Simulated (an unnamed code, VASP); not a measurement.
Ga2PtS4: VASP beside the unnamed code

```
CELL_PARAMETERS angstrom
3.60225 0.00000 0.00000
-1.80112 3.11964 0.00000
0.00000 0.00000 15.45559
ATOMIC_POSITIONS crystal
Ga 0.33333 0.66667 0.41997
Ga 0.33333 0.66667 0.57982
Pt 0.00000 0.00000 0.00014
S 0.66667 0.33333 0.92163
S 0.33333 0.66667 0.07865
S 0.00000 0.00000 0.34907
S 0.00000 0.00000 0.65072
```

Alike in both runs: functional PBE; k mesh 12 × 12 × 2; no spin polarisation.

The unnamed code relaxed the structure, and its values are those at the end. VASP's run is a single point on that final structure, the one shown.

|  | VASP | unnamed code |
| --- | --- | --- |
| version | VASP 6.6.1 | unnamed code |
| potentials or method | VASP PAW PBE potentials, release 64 (Ga_d, Pt, S) | scalar-relativistic, plane waves, PAW |
| plane-wave cutoff (eV) | 520 | 420 |
| occupations | gaussian, width 0.01 eV | fixed |
| valence electrons in the cell | 60 | 68 |

|  | VASP | unnamed code | unnamed code less VASP |
| --- | --- | --- | --- |
| gap on the k mesh at the Fermi level (eV) | 1.56 | 1.55 | -0.003 |
| least direct gap on the mesh (eV) | 1.71 | 1.71 | -0.004 |
| pressure (GPa) | -0.2 | 0.0 | +0.16 |
| rms of the force components (eV/Å) | 0.011 | 0.000 | -0.0114 |

VASP's potentials hold 60 valence electrons a cell and the unnamed code's 68, so a difference there can come from the potentials and not from the codes.

Spin-orbit coupling is off throughout.

How long it took:

- unnamed code: 71 s of wall time on 3 threads of an Arm Neoverse V1, started by `dft run input.yaml --threads 3 --pin off --max-ram 7680MiB --backend cpu --events-out ev --progress --plain --runs-dir out`.

Each time is that of a single run on a host shared with other jobs, which can slow it. The unnamed code's time covers its whole relaxation, of 7 steps. The unnamed code was a development build.
